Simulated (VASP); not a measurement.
# W in VASP: settings compared, part 2 of 2

VASP 6.6.1. The steps go on from the part before.

## (3) Relaxation of cell and atoms, RPBE

This run uses another cell than the first one, of 16.70 Å³/atom, 1.034 times its volume.

Contents of INCAR:

```
SYSTEM = W
PREC     = Accurate       ! precision mode
ENCUT    = 600            ! plane-wave cutoff, eV
EDIFF    = 1E-7           ! SCF threshold, eV
ISMEAR   = -5             ! smearing method
SIGMA    = 0.1            ! smearing width, eV
LREAL    = .False.        ! projectors in reciprocal space
LASPH    = .True.         ! aspherical terms in the spheres
NELM     = 80             ! most SCF steps
ALGO     = Normal         ! electronic algorithm
ISIF     = 3              ! what is computed and relaxed
LWAVE    = .False.        ! write WAVECAR
LCHARG   = .False.        ! write CHGCAR
GGA      = RP             ! functional
IBRION   = 2              ! ionic algorithm
NSW      = 100            ! ionic steps
EDIFFG   = -0.005         ! ionic threshold
```

Contents of KPOINTS:

```
Automatic mesh
0
Gamma
  14 14 14
  0 0 0
```

Contents of POSCAR:

```
W
1.0
   -1.6102605904      1.6102605904      1.6102605904
    1.6102605904     -1.6102605904      1.6102605904
    1.6102605904      1.6102605904     -1.6102605904
W
1
Direct
    0.0000000000      0.0000000000      0.0000000000
```

Potentials or basis: VASP PAW PBE potentials, release 64 (W_sv).

The run is started by

```sh
> cat potpaw_PBE.64/W_sv/POTCAR > POTCAR
> mpirun -np 1 vasp_std > vasp.out
```

OUTCAR:

```text
SYSTEM = W
   PREC = Accurate
   ENCUT = 600
   EDIFF = 1E-7
   ISMEAR = -5
   LREAL = .False.
   LASPH = .True.
   NELM = 80
   ISIF = 3
   GGA = RP
   IBRION = 2
   NSW = 100
   EDIFFG = -0.005

 ion  position               nearest neighbor table
   1  0.000  0.000  0.000-

  LATTYP: Found a body centered cubic cell.
 ALAT       =     3.2205211808

  Lattice vectors:

 A1 = (  -1.6102605904,   1.6102605904,   1.6102605904)
 A2 = (   1.6102605904,  -1.6102605904,   1.6102605904)
 A3 = (   1.6102605904,   1.6102605904,  -1.6102605904)

Analysis of symmetry for initial positions (statically):
=====================================================================
 Subroutine PRICEL returns:
 Original cell was already a primitive cell.

 Routine SETGRP: Setting up the symmetry group for a
 body centered cubic supercell.

 Subroutine GETGRP returns: Found 48 space group operations
 (whereof 48 operations were pure point group operations)
 out of a pool of 48 trial point group operations.

The static configuration has the point symmetry O_h .

Analysis of symmetry for dynamics (positions and initial velocities):
=====================================================================
 Subroutine PRICEL returns:
 Original cell was already a primitive cell.

 Routine SETGRP: Setting up the symmetry group for a
 body centered cubic supercell.

 Subroutine GETGRP returns: Found 48 space group operations
 (whereof 48 operations were pure point group operations)
 out of a pool of 48 trial point group operations.

The dynamic configuration has the point symmetry O_h .

 Subroutine INISYM returns: Found 48 space group operations
 (whereof 48 operations are pure point group operations),
 and found     1 'primitive' translations

[... 129 lines left out ...]
  volume of cell :       16.70
 maximum number of plane-waves:       586
 NGX is ok and might be reduce to    24
   NGX = 11   NGY = 11   NGZ = 11

--------------------------------------- Ionic step        1  -------------------------------------------

 number of electron      13.9999999 magnetization

 Free energy of the ion-electron system (eV)
  ---------------------------------------------------
  ext. energy  EPLUGINS =         0.00000000
  ---------------------------------------------------
  free energy    TOTEN  =       -12.39582156 eV

  energy without entropy =      -12.39582156  energy(sigma->0) =      -12.39582156

------------------------ aborting loop because EDIFF is reached ----------------------------------------

  FORCE on cell =-STRESS in cart. coord.  units (eV):
  Direction    XX          YY          ZZ          XY          YZ          ZX
  --------------------------------------------------------------------------------------
  -------------------------------------------------------------------------------------
  Total       -0.5677051     -0.5677051     -0.5677051     -0.0000000      0.0000000      0.0000000
  in kB      -54.4609098    -54.4609098    -54.4609098     -0.0000000      0.0000000      0.0000000
  external PRESSURE =     -54.4609098 kB  Pullay stress =       0.0000000 kB
[... 92 lines left out ...]
--------------------------------------- Ionic step        4  -------------------------------------------

 number of electron      14.0000002 magnetization

 Free energy of the ion-electron system (eV)
  ---------------------------------------------------
  ext. energy  EPLUGINS =         0.00000000
  ---------------------------------------------------
  free energy    TOTEN  =       -12.40172920 eV

  energy without entropy =      -12.40172920  energy(sigma->0) =      -12.40172920

 E-fermi :  11.0882     XC(G=0): -13.4026

 val. band max:       11.2130901566   @ k =  -0.4286   0.4286   0.2857
 cond. band min:      10.9873634398   @ k =  -0.1429   0.1429   0.1429
 fundamental gap:     -0.2257267169
 Fermi energy:        11.0881571485

 k-point     1 :       0.0000    0.0000    0.0000
  band No.  band energies     occupation
      1     -63.2176      2.00000
      2     -26.8212      2.00000
      3     -26.8212      2.00000
      4     -26.8212      2.00000
      5       1.6027      2.00000
      6       9.8797      2.00000
      7       9.8797      2.00000
      8       9.8797      2.00000
      9      13.2531      0.00000
     10      13.2531      0.00000
     11      25.4661      0.00000
[... 309 lines left out ...]
 k-point    24 :       0.3571    0.2857   -0.0000
  band No.  band energies     occupation
      1     -63.0886      2.00000
      2     -27.7038      2.00000
      3     -27.5287      2.00000
      4     -26.9653      2.00000
      5       6.7670      2.00000
      6       8.1419      2.00000
      7       8.8000      2.00000
      8      13.4488      0.00000
      9      14.0126      0.00000
     10      19.0631      0.00000
     11      20.8462      0.00000

 [... further k-points ...]

------------------------ aborting loop because EDIFF is reached ----------------------------------------

  FORCE on cell =-STRESS in cart. coord.  units (eV):
  Direction    XX          YY          ZZ          XY          YZ          ZX
  --------------------------------------------------------------------------------------
  -------------------------------------------------------------------------------------
  Total       -0.0007300     -0.0007300     -0.0007300      0.0000000      0.0000000     -0.0000000
  in kB       -0.0713770     -0.0713770     -0.0713770      0.0000000      0.0000000     -0.0000000
  external PRESSURE =      -0.0713770 kB  Pullay stress =       0.0000000 kB
[... 16 lines left out ...]
  FREE ENERGIE OF THE ION-ELECTRON SYSTEM (eV)
  ---------------------------------------------------
  free  energy   TOTEN  =       -12.4017292035 eV

  energy  without entropy=      -12.4017292035  energy(sigma->0) =      -12.40172920

 reached required accuracy - stopping structural energy minimisation
```

OSZICAR:

```text
N       E                     dE             d eps       ncg     rms          rms(c)
DAV:   1     0.840334782321E+02    0.84033E+02   -0.85726E+03  2288   0.158E+03
[... 37 lines left out ...]
DAV:   1    -0.124019203086E+02   -0.18064E-03   -0.28384E-03  2342   0.842E-01    0.137E-01
DAV:   2    -0.124017759346E+02    0.14437E-03   -0.15621E-04  2333   0.170E-01    0.315E-02
DAV:   3    -0.124017343502E+02    0.41584E-04   -0.49683E-05  2384   0.923E-02    0.244E-02
DAV:   4    -0.124017299223E+02    0.44279E-05   -0.12033E-06  2362   0.149E-02    0.308E-03
DAV:   5    -0.124017291266E+02    0.79570E-06   -0.94044E-08  1399   0.407E-03    0.228E-04
DAV:   6    -0.124017292473E+02   -0.12070E-06   -0.39565E-09  1147   0.940E-04    0.564E-05
DAV:   7    -0.124017292035E+02    0.43739E-07   -0.78348E-10  1144   0.400E-04
   4 F= -.12401729E+02 E0= -.12401729E+02  d E =-.590764E-02
```

CONTCAR:

```text
W
   1.00000000000000
    -1.6000354215426817    1.6000354215426817    1.6000354215426817
     1.6000354215426817   -1.6000354215426817    1.6000354215426817
     1.6000354215426817    1.6000354215426817   -1.6000354215426817
  W
     1
Direct
     0.0000000000000000    0.0000000000000000    0.0000000000000000

  0.00000000E+00  0.00000000E+00  0.00000000E+00
```

Run time: 24 s. Hardware: 1 thread of Intel Xeon 6975P-C (Granite Rapids), shared host; peak memory 0.16 GiB.

What came out:

```
Free energy                            : -12.4017 eV
Relaxed volume                         : 16.39 Å³/atom
Relaxed cell                           : a = 2.771 Å, b = 2.771 Å, c = 2.771 Å, α = 109.47°, β = 109.47°, γ = 109.47°
Space group after relaxing (to 0.05 Å) : Im-3m (No. 229)
Energy gained by relaxing              : 5.9 meV/atom
Ionic steps                            : 4
Pressure after relaxing                : 0.0 GPa
Band gap on the k mesh                 : zero (band 7 reaches 15.98 eV, above the bottom of band 8 at 9.88 eV)
```

The path:
| step | energy change (eV) | largest force (eV/Å) | pressure (GPa) | volume (Å³) |
| --- | --- | --- | --- | --- |
| 1 | 0.0000 | 0.0000 | -5.45 | 16.70 |
| 2 | 0.0564 | 0.0000 | 21.67 | 15.37 |
| 3 | -0.0059 | 0.0000 | 0.28 | 16.37 |
| 4 | -0.0059 | 0.0000 | -0.01 | 16.39 |

Final structure:
```xyz
1
Lattice="-1.6000 1.6000 1.6000 1.6000 -1.6000 1.6000 1.6000 1.6000 -1.6000" Properties=species:S:1:pos:R:3 pbc="T T T"
W     0.0000    0.0000    0.0000
```

Caveat: the PAW data sets were made with another functional, which shifts forces and pressure a little; spin-orbit coupling is left out, which moves the levels of the heavy elements; tetrahedron occupations give inexact forces and stress in metals.

## (4) Single point, PBE (xy shear strain of +1.5 %)

Contents of INCAR:

```
PREC = Accurate ; ENCUT = 520
EDIFF = 1E-6 ; ISMEAR = -1
SIGMA = 0.08 ; LREAL = F
LASPH = T ; NELM = 100
ALGO = Normal ; ISIF = 2
LWAVE = F ; LCHARG = F
GGA = PE ; NBANDS = 13
```

Contents of KPOINTS:

```
Automatic mesh
0
Gamma
  14 14 14
```

Contents of POSCAR:

```
W
1.0
   -1.5803292184      1.5803292184      1.5922712528
    1.5803292184     -1.5803292184      1.5922712528
    1.6042132872      1.6042132872     -1.5922712528
W
1
Direct
    0.0000000000      0.0000000000      0.0000000000
```

The run is started by

```sh
> cat potpaw_PBE.64/W_sv/POTCAR > POTCAR
> mpirun -np 1 vasp_std > vasp.out
```

Wall time 25 s (1 thread of Intel Xeon 6975P-C (Granite Rapids), shared host); peak memory 0.19 GiB.

It converged, with:

- Free energy: -12.9525 eV
- Pressure: 0.5 GPa
- Band gap on the k mesh: zero (band 7 reaches 16.04 eV, above the bottom of band 8 at 10.08 eV)

Stress tensor (GPa, compression positive):
```
 0.50 -2.17  0.00
-2.17  0.50  0.00
 0.00  0.00  0.59
```

Levels at points of the mesh, in eV from the Fermi level:
```csv
k point,band 5,band 6,band 7,band 8,band 9,band 10
"(0.00, 0.00, 0.00)",-9.60,-1.40,-1.28,-1.14,2.15,2.16
"(0.50, 0.00, 0.00)",-6.23,-3.55,0.55,2.03,2.98,5.91
"(0.50, 0.50, 0.00)",-6.21,-3.51,0.67,1.94,2.86,6.02
"(0.00, 0.00, 0.50)",-6.24,-3.59,0.43,2.13,3.10,5.82
"(0.50, 0.50, 0.50)",-5.76,-5.76,4.80,4.96,5.12,7.95
```

Caveat: the cell differs from its parent crystal (xy shear strain of +1.5 %); spin-orbit coupling is left out, which moves the levels of the heavy elements.

## (5) Overview

```tsv
task	level	cell	cutoff (eV)	smearing	gap on the mesh (eV)	pressure (GPa)
single point	PBE	a = 2.744 Å, angles 109.1°, 1 atom	520	fermi-dirac 0.08 eV	none	0.6
relaxation of cell and atoms	RPBE	relaxed from a = 2.789 Å, angles 109.5°, 1 atom	600	tetrahedron	none	0.0
single point	PBE	a = 2.744, b = 2.744, c = 2.772 Å, angles 109.5, 109.5, 109.1°, 1 atom	520	fermi-dirac 0.08 eV	none	0.5
```

Alike in all rows: potentials or basis VASP PAW PBE potentials, release 64 (W_sv); no spin polarisation; k mesh 14 × 14 × 14.

Caveats: spin-orbit coupling is left out, which moves the levels of the heavy elements; the PAW data sets were made with another functional, which shifts forces and pressure a little (some runs); tetrahedron occupations give inexact forces and stress in metals (some runs).

Total energies depend on the potentials used, so only differences within one code and one set of settings carry meaning.
